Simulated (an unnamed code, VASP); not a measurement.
## AlP: VASP beside the unnamed code

```xyz
2
Lattice="0.0000 2.7350 2.7350 2.7350 0.0000 2.7350 2.7350 2.7350 0.0000" Properties=species:S:1:pos:R:3 pbc="T T T"
Al    0.0000    0.0000    0.0000
P     1.3675    1.3675    1.3675
```

Alike in both runs: task single point; functional r2SCAN; k mesh 6 × 6 × 6; occupations gaussian, width 0.1 eV; no spin polarisation.

```csv
,VASP,unnamed code
version,VASP 6.6.1,unnamed code
potentials or method,"VASP PAW PBE potentials, release 64 (Al, P)","scalar-relativistic, plane waves, PAW"
plane-wave cutoff (eV),550,500
valence electrons in the cell,8,8
```

```csv
,VASP,unnamed code,unnamed code less VASP
gap on the k mesh at the Fermi level (eV),1.92,1.91,-0.003
least direct gap on the mesh (eV),3.95,3.95,-0.007
pressure (GPa),0.2,0.5,+0.29
```

VASP's potentials were made for PBE, not for r2SCAN. The functional is the same, so the differences come from potentials, cutoffs and numerics.

Run times:

|  | VASP | unnamed code |
| --- | --- | --- |
| wall time | not given | 0.53 s |
| run on | 1 core | 4 threads |
| processor | Intel Xeon 8259CL | Intel Xeon Platinum 8488C (Sapphire Rapids) |
| launch command | `mpirun -np 1 vasp_std > vasp.out` | `dft run input.yaml --threads 4 --pin off --max-ram 10240MiB --backend cpu --events-out ev --progress --plain --runs-dir out` |

Each time is that of a single run on a host shared with other jobs, which can slow it. A time includes anything else that the run computed. The unnamed code was a development build.
